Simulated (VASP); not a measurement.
Write the native input for VASP 6.6.1 that does the following.

| Property | Result |
| --- | --- |
| Task | single point |
| Functional | PBE |
| Potentials or basis | VASP PAW PBE potentials, release 64 (Sr_sv, B) |
| Cutoff | 520 eV |
| k mesh | 12 × 12 × 14 |
| Occupations | gaussian, width 0.1 eV |
| Spin | no spin polarisation |
| Dipole correction | no |
| Further INCAR settings | ALGO = Normal; EDIFF = 1e-06; NBANDS = 21 |

The structure of SrB lies in POSCAR:

```
SrB
1.0
    1.9772189071     -7.4326487821      0.0000000000
    1.9772189071      7.4326487821      0.0000000000
    0.0000000000      0.0000000000      3.2535107275
Sr B
2 2
Direct
    0.1246936841      0.8753063159      0.7500000000
    0.8753063159      0.1246936841      0.2500000000
    0.4897136881      0.5102863119      0.7500000000
    0.5102863119      0.4897136881      0.2500000000
```

The cell was generated, and may not be a known phase.

The input as run:

INCAR

```
SYSTEM = SrB
  PREC = Accurate
  ENCUT = 520
  EDIFF = 1E-6
  ISMEAR = 0
  SIGMA = 0.1
  LREAL = .False.
  LASPH = .True.
  NELM = 100
  ALGO = Normal
  ISIF = 2
  LWAVE = .False.
  LCHARG = .False.
  GGA = PE
  NBANDS = 21
```

KPOINTS

```
regular mesh
0
Gamma
  12 12 14
  0 0 0
```

Potentials or basis: VASP PAW PBE potentials, release 64 (Sr_sv, B).

Run with:

```bash
$ cat potpaw_PBE.64/Sr_sv/POTCAR potpaw_PBE.64/B/POTCAR > POTCAR
$ mpirun -np 1 vasp_std > vasp.out
```

It gave:

```yaml
Pressure: 0.1 GPa
Largest_force: 0.020 eV/Å
Band_gap_on_the_k_mesh: zero (bands 13 and 14 overlap by 1.55 eV)
```

Run time: 6.1 min on 1 thread of Intel(R) Xeon(R) 6975P-C (Granite Rapids) (shared host), peak memory 0.73 GiB.
